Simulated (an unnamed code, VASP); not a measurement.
# Two plane-wave programs on CuH3

```
CELL_PARAMETERS angstrom
3.10487 0.00000 0.00000
0.00000 3.10487 0.00000
0.00000 0.00000 3.07296
ATOMIC_POSITIONS crystal
Cu 0.00000 0.00000 0.00000
H 0.00000 0.50000 0.50000
H 0.50000 0.00000 0.50000
H 0.50000 0.50000 0.00000
```

Alike in both runs: task relaxation of cell and atoms; functional PBE; k mesh 6 × 6 × 6; occupations gaussian, width 0.1 eV; no spin polarisation.

```csv
,VASP,unnamed code
version,VASP 6.6.1,unnamed code
potentials or method,"VASP PAW PBE potentials, release 64 (Cu, H)","scalar-relativistic, plane waves, PAW"
plane-wave cutoff (eV),600,420
valence electrons in the cell,14,22
```

VASP gave:

- gap on the k mesh at the Fermi level, each at its own relaxed structure (eV): none
- relaxed volume (Å³/atom): 5.30
- relaxed length of the cell vector where the two differ most in proportion (Å): 2.749

**Question.** What did the unnamed code give for the same quantities?

**Answer.** gap on the k mesh at the Fermi level, each at its own relaxed structure (eV): none; relaxed volume (Å³/atom): 5.33; relaxed length of the cell vector where the two differ most in proportion (Å): 2.721.

A gap of «none» marks a metal or a gap that the smearing closes. VASP's potentials hold 14 valence electrons a cell and the unnamed code's 22, so a difference there can come from the potentials and not from the codes.

Noted on VASP's run: the volume moved by over 15 %.

How long it took:

- unnamed code: 9.5 s of wall time on 1 thread of an Arm Neoverse V2, started by `dft run input.yaml --threads 1 --pin off --max-ram 2560MiB --backend cpu --events-out ev --progress --plain --runs-dir out`.

Each run was timed once on a shared host, so it is rough. The unnamed code's time covers its whole relaxation, of 9 steps. The unnamed code was a development build.
